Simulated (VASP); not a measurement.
# Ta2N (P-3m1) in VASP: notebook, part 2 of 3

VASP 6.6.1. Earlier steps stand in the parts before.

### 3 Single point, PBEsol (13.99 Å³/atom)

INCAR

```
SYSTEM = Ta2N
PREC     = Accurate       ! precision mode
ENCUT    = 520            ! plane-wave cutoff, eV
EDIFF    = 1E-6           ! SCF threshold, eV
ISMEAR   = 0              ! smearing method
SIGMA    = 0.15           ! smearing width, eV
LREAL    = .FALSE.        ! projectors in reciprocal space
LASPH    = .TRUE.         ! aspherical terms in the spheres
NELM     = 100            ! most SCF steps
ALGO     = Normal         ! electronic algorithm
ISIF     = 2              ! what is computed and relaxed
LWAVE    = .FALSE.        ! write WAVECAR
LCHARG   = .FALSE.        ! write CHGCAR
GGA      = PS             ! functional
NBANDS   = 20             ! bands
```

KPOINTS

```
Automatic mesh
0
G
  18 18 10
  0 0 0
```

POSCAR

```
Ta2N
1.0
    3.2673367344      0.0000000000      0.0000000000
   -1.6336683672      2.8295966147      0.0000000000
    0.0000000000      0.0000000000      4.5386574578
Ta N
2 1
Direct
    0.6666666667      0.3333333333      0.7463700642
    0.3333333333      0.6666666667      0.2536299358
    0.0000000000      0.0000000000      0.0000000000
```

Potentials or basis: VASP PAW PBE potentials, release 64 (Ta_pv, N).

The run is started by

```
cat potpaw_PBE.64/Ta_pv/POTCAR potpaw_PBE.64/N/POTCAR > POTCAR
mpirun -np 1 vasp_std > vasp.out
```

OUTCAR:

```text
SYSTEM = Ta2N
   PREC = Accurate
   ENCUT = 520
   EDIFF = 1E-6
   ISMEAR = 0
   LREAL = .FALSE.
   LASPH = .TRUE.
   NELM = 100
   ISIF = 2
   GGA = PS

 ion  position               nearest neighbor table
   1  0.667  0.333  0.746-   3 2.21   3 2.21   3 2.21   2 2.93   2 2.93   2 2.93   2 2.98   2 2.98
                             2 2.98
   2  0.333  0.667  0.254-   3 2.21   3 2.21   3 2.21   1 2.93   1 2.93   1 2.93   1 2.98   1 2.98
                             1 2.98
   3  0.000  0.000  0.000-   1 2.21   2 2.21   2 2.21   1 2.21   1 2.21   2 2.21

  LATTYP: Found a hexagonal cell.
 ALAT       =     3.2673367344
 C/A-ratio  =     1.3891000000

  Lattice vectors:

 A1 = (   3.2673367344,   0.0000000000,   0.0000000000)
 A2 = (  -1.6336683672,   2.8295966147,   0.0000000000)
 A3 = (   0.0000000000,   0.0000000000,   4.5386574578)

Analysis of symmetry for initial positions (statically):
=====================================================================
 Subroutine PRICEL returns:
 Original cell was already a primitive cell.

 Routine SETGRP: Setting up the symmetry group for a
 hexagonal supercell.

 Subroutine GETGRP returns: Found 12 space group operations
 (whereof 12 operations were pure point group operations)
 out of a pool of 24 trial point group operations.

The static configuration has the point symmetry D_3d.

Analysis of symmetry for dynamics (positions and initial velocities):
=====================================================================
 Subroutine PRICEL returns:
 Original cell was already a primitive cell.

 Routine SETGRP: Setting up the symmetry group for a
 hexagonal supercell.

 Subroutine GETGRP returns: Found 12 space group operations
 (whereof 12 operations were pure point group operations)
 out of a pool of 24 trial point group operations.

The dynamic configuration has the point symmetry D_3d.

 Subroutine INISYM returns: Found 12 space group operations
 (whereof 12 operations are pure point group operations),
 and found     1 'primitive' translations

----------------------------------------------------------------------------------------

                                     Primitive cell

  volume of cell :      41.9610

  direct lattice vectors                    reciprocal lattice vectors
     3.267336734  0.000000000  0.000000000     0.306059669  0.176703632  0.000000000
    -1.633668367  2.829596615  0.000000000     0.000000000  0.353407265  0.000000000
     0.000000000  0.000000000  4.538657458     0.000000000  0.000000000  0.220329472

  length of vectors
     3.267336734  3.267336734  4.538657458     0.353407265  0.353407265  0.220329472

  position of ions in fractional coordinates (direct lattice)
     0.666666667  0.333333333  0.746370064
     0.333333333  0.666666667  0.253629936
     0.000000000  0.000000000  0.000000000

  ion indices of the primitive-cell ions
   primitive index   ion index
                 1           1
                 2           2
                 3           3

----------------------------------------------------------------------------------------

 KPOINTS: Automatic mesh

Automatic generation of k-mesh.
 Grid dimensions read from file:
 generate k-points for:   18   18   10

 Generating k-lattice:

  Cartesian coordinates                     Fractional coordinates (reciprocal lattice)
     0.017003315  0.009816868  0.000000000     0.055555556  0.000000000  0.000000000
     0.000000000  0.019633737  0.000000000     0.000000000  0.055555556  0.000000000
     0.000000000  0.000000000  0.022032947     0.000000000  0.000000000  0.100000000

  Length of vectors
     0.019633737  0.019633737  0.022032947

  Shift w.r.t. Gamma in fractional coordinates (k-lattice)
     0.000000000  0.000000000  0.000000000

 Subroutine IBZKPT returns following result:
 ===========================================

 Found    330 irreducible k-points:

 Following reciprocal coordinates:
            Coordinates               Weight
  0.000000  0.000000  0.000000      1.000000
  0.055556  0.000000  0.000000      6.000000
  0.111111  0.000000  0.000000      6.000000
  0.166667  0.000000  0.000000      6.000000
  0.222222  0.000000  0.000000      6.000000
  0.277778  0.000000  0.000000      6.000000
[... 16 lines left out ...]
  0.333333  0.111111  0.000000     12.000000
  0.388889  0.111111  0.000000     12.000000
 [... further k-points ...]
   k-points           NKPTS =    330   k-points in BZ     NKDIM =    330   number of bands    NBANDS=     20
   number of dos      NEDOS =    301   number of ions     NIONS =      3
   total plane-waves  NPLWV =  20736
   dimension x,y,z NGX =    24 NGY =   24 NGZ =   36
   dimension x,y,z NGXF=    48 NGYF=   48 NGZF=   72
   ions per type =               2   1
   NGX,Y,Z   is equivalent  to a cutoff of  12.21, 12.21, 13.19 a.u.
   NGXF,Y,Z  is equivalent  to a cutoff of  24.42, 24.42, 26.37 a.u.
 SYSTEM =  Ta2N
   PREC   = accura    normal or accurate (medium, high low for compatibility)
   ISTART =      0    job   : 0-new  1-cont  2-samecut
   ICHARG =      2    charge: 1-file 2-atom 10-const
   ISPIN  =      1    spin polarized calculation?
   LNONCOLLINEAR =      F non collinear calculations
   LSORBIT =      F    spin-orbit coupling
   LASPH  =      T    aspherical Exc in radial PAW
   ENCUT  =  520.0 eV  38.22 Ry    6.18 a.u.   6.08  6.08  8.44*2*pi/ulx,y,z
   NELM   =    100;   NELMIN=  2; NELMDL= -5     # of ELM steps
   EDIFF  = 0.1E-05   stopping-criterion for ELM
   LREAL  =      F    real-space projection
   EDIFFG = 0.1E-04   stopping-criterion for IOM
   NSW    =      0    number of steps for IOM
   IBRION =     -1    ionic relax: 0-MD 1-quasi-New 2-CG
   NFREE  =      0    steps in history (QN), initial steepest desc. (CG)
   ISIF   =      2    stress and relaxation
   ISYM   =      2    0-nonsym 1-usesym 2-fastsym
   POTIM  = 0.5000    time-step for ionic-motion
   TEBEG  =    0.0;   TEEND  =   0.0 temperature during run
   PSTRESS=    0.0 pullay stress
   NELECT =      27.0000    total number of electrons
   NUPDOWN=      -1.0000    fix difference up-down
   EMIN   =  10.00;   EMAX   =-10.00  energy-range for DOS
   EFERMI =   0.00;   METHOD = LEGACY
   ISMEAR =     0;   SIGMA  =   0.15  broadening in eV -4-tet -1-fermi 0-gaus
   EFERMI_NEDOS =   21; number of points for ismear=-14 and -15
   IALGO  =     38    algorithm
   IMIX   =      4    mixing-type and parameters
     AMIX     =   0.40;   BMIX     =  1.00
     AMIX_MAG =   1.60;   BMIX_MAG =  1.00
  volume/ion in A,a.u.               =      13.99        94.39
  Fermi-wavevector in a.u.,A,eV,Ry     =   1.413343  2.670830 27.178148  1.997538
  Thomas-Fermi vector in A             =   2.534998
   LORBIT       =      0    0 simple, 1 ext, 2 COOP (PROOUT), +10 PAW based schemes
   GGA     = PS    functional components
   LHFCALC =     F    Hartree Fock is set to
   AEXX    =    0.0000 exact exchange contribution
   IVDW    =     0    specifies the selected vdW correction
   LEPSILON=     F    determine dielectric tensor
   LRPA    =     F    only Hartree local field effects (RPA)
 non-spin polarized calculation
 Gauss-broadening in eV      SIGMA  =   0.15
  energy-cutoff  :      520.00
  volume of cell :       41.96
 maximum number of plane-waves:      1156
   NGX = 13   NGY = 13   NGZ = 17

 number of electron      26.9999999 magnetization

 Free energy of the ion-electron system (eV)
  ---------------------------------------------------
  ext. energy  EPLUGINS =         0.00000000
  ---------------------------------------------------
  free energy    TOTEN  =       -36.11512708 eV

  energy without entropy =      -36.10309426  energy(sigma->0) =      -36.10911067

 E-fermi :   6.8962     XC(G=0): -12.8268

 val. band max:        6.8920975955   @ k =   0.3333   0.2778   0.5000
 cond. band min:       6.9035360058   @ k =   0.0556   0.0000   0.0000
 fundamental gap:      0.0114384103
 Fermi energy:         6.8961784167

 k-point     1 :       0.0000    0.0000    0.0000
  band No.  band energies     occupation
      1     -28.5819      2.00000
      2     -28.0502      2.00000
      3     -28.0502      2.00000
      4     -27.8430      2.00000
      5     -27.8430      2.00000
      6     -27.5322      2.00000
[... 12 lines left out ...]
     19       8.2065      0.00000
     20      12.4468      0.00000
[... 507 lines left out ...]
 k-point    24 :       0.3889    0.1111    0.0000
  band No.  band energies     occupation
      1     -28.4371      2.00000
      2     -28.2244      2.00000
      3     -28.1783      2.00000
      4     -28.1665      2.00000
      5     -27.8811      2.00000
      6     -27.8360      2.00000
[... 12 lines left out ...]
     19      11.0315      0.00000
     20      11.9787      0.00000

 [... further k-points ...]
[... 5 lines left out ...]
  --------------------------------------------------------------------------------------
  -------------------------------------------------------------------------------------
  Total       -5.9559091     -5.9559091      1.3784669      0.0000000      0.0000000     -0.0000000
  in kB     -227.4117039   -227.4117039     52.6333595      0.0000000      0.0000000     -0.0000000
  external PRESSURE =    -134.0633494 kB  Pullay stress =       0.0000000 kB

 VOLUME and BASIS-vectors are now :
 -----------------------------------------------------------------------------
  energy-cutoff  :      520.00
  volume of cell :       41.96
      direct lattice vectors                 reciprocal lattice vectors
     3.267336734  0.000000000  0.000000000     0.306059669  0.176703632  0.000000000
    -1.633668367  2.829596615  0.000000000     0.000000000  0.353407265  0.000000000
     0.000000000  0.000000000  4.538657458     0.000000000  0.000000000  0.220329472

 POSITION                                       TOTAL-FORCE (eV/Angst)
 -----------------------------------------------------------------------------------
      1.63367      0.94320      3.38752         0.000000      0.000000      1.038841
     -0.00000      1.88640      1.15114        -0.000000     -0.000000     -1.038841
      0.00000      0.00000      0.00000        -0.000000      0.000000      0.000000
 -----------------------------------------------------------------------------------
    total drift:                                0.000000     -0.000000      0.000000

  FREE ENERGIE OF THE ION-ELECTRON SYSTEM (eV)
  ---------------------------------------------------
  free  energy   TOTEN  =       -36.1151270814 eV

  energy  without entropy=      -36.1030942563  energy(sigma->0) =      -36.10911067
```

It took 66 s on 1 thread of Intel Xeon 6975P-C (Granite Rapids), shared host; peak memory 0.35 GiB.

What came out:

```yaml
Free_energy: -36.1151 eV
Pressure: -13.4 GPa
Largest_force: 1.039 eV/Å
Band_gap_on_the_k_mesh: zero (an odd number of electrons rules out a gap without spin polarisation)
```

Forces on the atoms (eV/Å):
```
Ta   0.000  0.000  1.039
Ta   0.000  0.000 -1.039
N    0.000  0.000  0.000
```

Caveat: the stress differs along the axes, from -23 to 5 GPa; the PAW data sets were made with another functional, which shifts forces and pressure a little; spin-orbit coupling is left out, which moves the levels of the heavy elements.

### 4 Single point, PBEsol (13.99 Å³/atom)

INCAR

```
PREC = Accurate ; ENCUT = 520
EDIFF = 1E-6 ; ISMEAR = 0
SIGMA = 0.15 ; LREAL = False
LASPH = True ; NELM = 60
ALGO = Normal ; ISIF = 2
LWAVE = False ; LCHARG = False
GGA = PS ; NBANDS = 20
```

KPOINTS

```
Automatic mesh
0
Gamma
  18 18 10
```

POSCAR

```
Ta2N
1.0
    3.2023476157      0.0000000000      0.0000000000
   -1.6011738079      2.7733143870      0.0000000000
    0.0000000000      0.0000000000      4.7247436722
Ta N
2 1
Direct
    0.6666666667      0.3333333333      0.7463700642
    0.3333333333      0.6666666667      0.2536299358
    0.0000000000      0.0000000000      0.0000000000
```

The run is started by

```
cat potpaw_PBE.64/Ta_pv/POTCAR potpaw_PBE.64/N/POTCAR > POTCAR
mpirun -np 1 vasp_std > vasp.out
```

Run time: 67 s. Hardware: 1 thread of Intel Xeon 6975P-C (Granite Rapids), shared host; peak memory 0.35 GiB.

Results (log left out):

- Free energy: -36.3260 eV
- Pressure: -14.5 GPa
- Largest force: 0.666 eV/Å
- Band gap on the k mesh: zero (an odd number of electrons rules out a gap without spin polarisation)

Forces in eV/Å, atoms in the order of the input:
```
Ta   0.000  0.000  0.666
Ta   0.000  0.000 -0.666
N    0.000  0.000  0.000
```

Stress tensor (GPa, compression positive):
```
-18.71   0.00   0.00
  0.00 -18.71   0.00
  0.00   0.00  -6.23
```

Levels at points of the mesh, in eV from the Fermi level:
| k point | band 10 | band 11 | band 12 | band 13 | band 14 | band 15 | band 16 | band 17 |
| --- | --- | --- | --- | --- | --- | --- | --- | --- |
| (0.00, 0.00, 0.00) | -6.08 | -4.76 | -0.18 | -0.18 | -0.08 | -0.08 | -0.08 | 0.41 |
| (0.50, 0.00, 0.00) | -6.09 | -4.33 | -2.63 | -1.40 | 1.41 | 2.42 | 3.37 | 3.70 |
| (0.00, 0.00, 0.50) | -6.29 | -2.29 | -2.28 | -1.30 | -1.30 | 1.61 | 2.03 | 2.31 |
| (0.50, 0.00, 0.50) | -6.02 | -2.97 | -2.12 | -2.08 | 0.15 | 0.57 | 2.73 | 3.02 |

Caveat: the stress differs along the axes, from -19 to -6 GPa; the PAW data sets were made with another functional, which shifts forces and pressure a little; spin-orbit coupling is left out, which moves the levels of the heavy elements.

(Part 2 of 3 ends here.)
